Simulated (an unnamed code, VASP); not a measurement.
**One calculation of Ti, two programs**

The input POSCAR:

```
Ti
1.0
    2.9500000000      0.0000000000      0.0000000000
   -1.4750000000      2.5547749412      0.0000000000
    0.0000000000      0.0000000000      4.6800000000
Ti
2
Direct
    0.6666666667      0.3333333333      0.7500000000
    0.3333333333      0.6666666667      0.2500000000
```

The input INCAR.step1:

```
PREC     = Accurate       # precision mode
ENCUT    = 520            # plane-wave cutoff, eV
EDIFF    = 1E-5           # SCF threshold, eV
ISMEAR   = -1             # smearing method
SIGMA    = 0.05           # smearing width, eV
LREAL    = F              # projectors in reciprocal space
LASPH    = T              # aspherical terms in the spheres
NELM     = 100            # most SCF steps
ALGO     = Normal         # electronic algorithm
ISIF     = 2              # what is computed and relaxed
LWAVE    = T              # write WAVECAR
LCHARG   = F              # write CHGCAR
GGA      = PE             # functional
NBANDS   = 19             # bands
```

The input INCAR.step2:

```
PREC     = Accurate       # precision mode
ENCUT    = 520            # plane-wave cutoff, eV
EDIFF    = 1E-6           # SCF threshold, eV
ISMEAR   = -1             # smearing method
SIGMA    = 0.05           # smearing width, eV
LREAL    = F              # projectors in reciprocal space
LASPH    = T              # aspherical terms in the spheres
NELM     = 100            # most SCF steps
ALGO     = Normal         # electronic algorithm
ISIF     = 2              # what is computed and relaxed
LWAVE    = F              # write WAVECAR
LCHARG   = F              # write CHGCAR
GGA      = PE             # functional
LHFCALC  = T              # exact exchange
HFSCREEN = 0.2079         # screening, 1/A
PRECFOCK = Normal       
ISTART   = 1            
NBANDS   = 19             # bands
```

The input KPOINTS:

```
Automatic mesh
0
Gamma
  5 5 3
```

File input.yaml:

```yaml
crystal:
  lattice:
    - [2.95, 0.0, 0.0]
    - [-1.475, 2.5547749412, 0.0]
    - [0.0, 0.0, 4.68]
  atoms:
    - { symbol: Ti, position: [0.6666666667, 0.3333333333, 0.75] }
    - { symbol: Ti, position: [0.3333333333, 0.6666666667, 0.25] }
hamiltonian:
  xc: hse06
  pseudopotentials: { kind: paw }
kpoints:
  mp_grid: { grid: [5, 5, 3] }
  band_path:
    path:
      - [[0.0, 0.0, 0.0], [0.5, 0.0, 0.0], [0.3333333333, 0.3333333333, 0.0], [0.0, 0.0, 0.0], [0.0, 0.0, 0.5], [0.5, 0.0, 0.5], [0.3333333333, 0.3333333333, 0.5], [0.0, 0.0, 0.5]]
      - [[0.5, 0.0, 0.5], [0.5, 0.0, 0.0]]
      - [[0.3333333333, 0.3333333333, 0.0], [0.3333333333, 0.3333333333, 0.5]]
    npoints: 4
scf:
  occupations: { method: fermi_dirac, width: 0.05 }
  n_extra_bands: 6
output:
  forces: true
  stress: true
  eigenvalues: true
  fatbands: false
```

Alike in both runs: functional HSE06; k mesh 5 × 5 × 3; occupations fermi-dirac, width 0.05 eV; no spin polarisation.

```csv
,VASP,unnamed code
version,VASP 6.6.1,unnamed code
potentials or method,"VASP PAW PBE potentials, release 64 (Ti_sv)",unnamed-code PAW
plane-wave cutoff (eV),520,420
valence electrons in the cell,24,24
task,single point,band structure
```

The unnamed code gave:

| Property | Result |
| --- | --- |
| gap on the k mesh at the Fermi level (eV) | none |
| pressure (GPa) | -3.6 |
| traceless stress, the component that is largest in VASP (GPa) | -2.86 |

Question: What did VASP give for the same quantities?

Answer: gap on the k mesh at the Fermi level (eV): none; pressure (GPa): -4.2; traceless stress, the component that is largest in VASP (GPa): -2.84.

A gap of «none» marks a metal or a gap that the smearing closes. With one functional, cell and mesh, what is left measures potentials, basis and numerics.

The k mesh is coarse, so the values compare programs but aren't converged.

How long it took:

|  | VASP | unnamed code |
| --- | --- | --- |
| wall time | not given | 6.1 min |
| run on | 1 core | 2 threads |
| processor | Intel Xeon Platinum 8375C (Ice Lake) | Intel Xeon at 2.5 GHz (Skylake/Cascade Lake) |
| launch command | `mpirun -np 1 vasp_std > vasp.out` | `dft run input.yaml --threads 2 --pin off --max-ram 5632MiB --backend cpu --events-out ev --progress --plain --runs-dir out` |

Each run was timed once on a shared host, so it is rough. A run may also have computed things that aren't shown. The unnamed code was a development build.
